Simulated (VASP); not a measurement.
Here is a VASP 6.6.1 calculation.

The input POSCAR:

```
KCl
1.0
    3.7711682906      0.0812686767      0.0000000000
    0.0812686767      3.7711682906      0.0000000000
    0.0000000000      0.0000000000      3.7711682906
K Cl
1 1
Direct
    0.0000000000      0.0000000000      0.0000000000
    0.5000000000      0.5000000000      0.5000000000
```

INCAR.step1

```
SYSTEM = KCl
PREC = Accurate ; ENCUT = 520
EDIFF = 1E-5 ; ISMEAR = 0
SIGMA = 0.01 ; LREAL = .False.
LASPH = .True. ; NELM = 80
ALGO = Normal ; ISIF = 2
LWAVE = .True. ; LCHARG = .False.
GGA = PE ; NBANDS = 15
KPAR = 2
```

File INCAR.step2:

```
SYSTEM = KCl
PREC = Accurate ; ENCUT = 520
EDIFF = 1E-7 ; ISMEAR = 0
SIGMA = 0.01 ; LREAL = .False.
LASPH = .True. ; NELM = 80
ALGO = Normal ; ISIF = 2
LWAVE = .False. ; LCHARG = .False.
GGA = PE ; LHFCALC = .True.
HFSCREEN = 0.2079 ; PRECFOCK = Normal
ISTART = 1 ; NBANDS = 15
KPAR = 2
```

File KPOINTS:

```
regular mesh
0
Gamma
  6 6 6
  0 0 0
```

Potentials or basis: VASP PAW PBE potentials, release 64 (K_sv, Cl).

Run with:

```console
$ cat potpaw_PBE.64/K_sv/POTCAR potpaw_PBE.64/Cl/POTCAR > POTCAR
$ cp INCAR.step1 INCAR
$ mpirun -np 2 vasp_std > vasp.out
$ cp INCAR.step2 INCAR
$ mpirun -np 2 vasp_std > vasp.out
```

**Question.** Estimate the band gap on the k mesh.

**Answer.** 6.37 eV (least direct gap 6.57 eV).

**Question.** What does it give for the pressure?

**Answer.** 0.7 GPa.

Stress tensor (GPa, compression positive):
```
 0.71 -0.30  0.00
-0.30  0.71  0.00
 0.00  0.00  0.72
```

Caveat: the cell differs from its parent crystal (shear xy strain +4.3%); the structure was generated, so it needn't be the stable form of KCl; the PAW data sets were made with another functional, which shifts forces and pressure a little. A k mesh can miss the band edges.

Run time: the HSE06 single point behind this (2 atoms in its input) took 31 min (wall time) on 2 MPI ranks of Intel Xeon Platinum 8488C (Sapphire Rapids). The host was shared with other jobs, which can slow a run.
